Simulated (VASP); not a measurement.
Set up this calculation in VASP 6.6.1, as the native input.

```yaml
Task: single point
Functional: r2SCAN
Potentials_or_basis: VASP PAW PBE potentials, release 64 (Ba_sv, Ti_sv, O)
Cutoff: 520 eV
k_mesh: 7 × 7 × 7
Occupations: fermi-dirac, width 0.05 eV
Spin: no spin polarisation
Dipole_correction: no
Further_INCAR_settings: ALGO = Normal; EDIFF = 1e-06; NBANDS = 28
```

The system is BaTiO3.

```
CELL_PARAMETERS angstrom
3.97222 0.00000 0.00000
0.00000 3.97222 0.00000
0.00000 0.00000 4.11281
ATOMIC_POSITIONS crystal
Ba 0.00000 0.00000 0.99559
Ti 0.50000 0.50000 0.47749
O 0.00000 0.50000 0.51766
O 0.50000 0.00000 0.51766
O 0.50000 0.50000 0.03460
```

These files were run (other wordings do the same):

POSCAR

```
BaTiO3
1.0
    3.9722228226      0.0000000000      0.0000000000
    0.0000000000      3.9722228226      0.0000000000
    0.0000000000      0.0000000000      4.1128061961
Ba Ti O
1 1 3
Direct
    0.0000000000      0.0000000000     -0.0044097778
    0.5000000000      0.5000000000      0.4774872137
    0.0000000000      0.5000000000      0.5176589116
    0.5000000000      0.0000000000      0.5176589116
    0.5000000000      0.5000000000      0.0346047409
```

INCAR.step1

```
PREC = Accurate
ENCUT = 520
ISMEAR = -1
SIGMA = 0.05
LREAL = False
LASPH = True
NELM = 100
NBANDS = 28
GGA = PE
ALGO = Normal
EDIFF = 1E-4
LWAVE = True
LCHARG = False
```

INCAR.step2

```
PREC = Accurate
ENCUT = 520
EDIFF = 1E-6
ISMEAR = -1
SIGMA = 0.05
LREAL = False
LASPH = True
NELM = 100
ALGO = Normal
ISIF = 2
LWAVE = False
LCHARG = False
METAGGA = R2SCAN
LMIXTAU = True
NBANDS = 28
ISTART = 1
```

KPOINTS

```
Automatic mesh
0
Gamma
  7 7 7
```

Potentials or basis: VASP PAW PBE potentials, release 64 (Ba_sv, Ti_sv, O).

Run with:

```sh
$ cat potpaw_PBE.64/Ba_sv/POTCAR potpaw_PBE.64/Ti_sv/POTCAR potpaw_PBE.64/O/POTCAR > POTCAR
$ cp INCAR.step1 INCAR
$ mpirun -np 1 vasp_std > vasp.out
$ cp INCAR.step2 INCAR
$ mpirun -np 1 vasp_std > vasp.out
```

Results of the run:

The pressure is 1.9 GPa and the largest force is 0.165 eV/Å. The band gap on the k mesh is 2.32 eV (least direct gap 2.71 eV).

Caveat: the PAW data sets were made with another functional, which shifts forces and pressure a little; spin-orbit coupling is left out, which moves the levels of the heavy elements.

Run time: 8 min on 1 thread of Intel Xeon 8259CL, with other jobs on the host, peak memory 0.23 GiB.
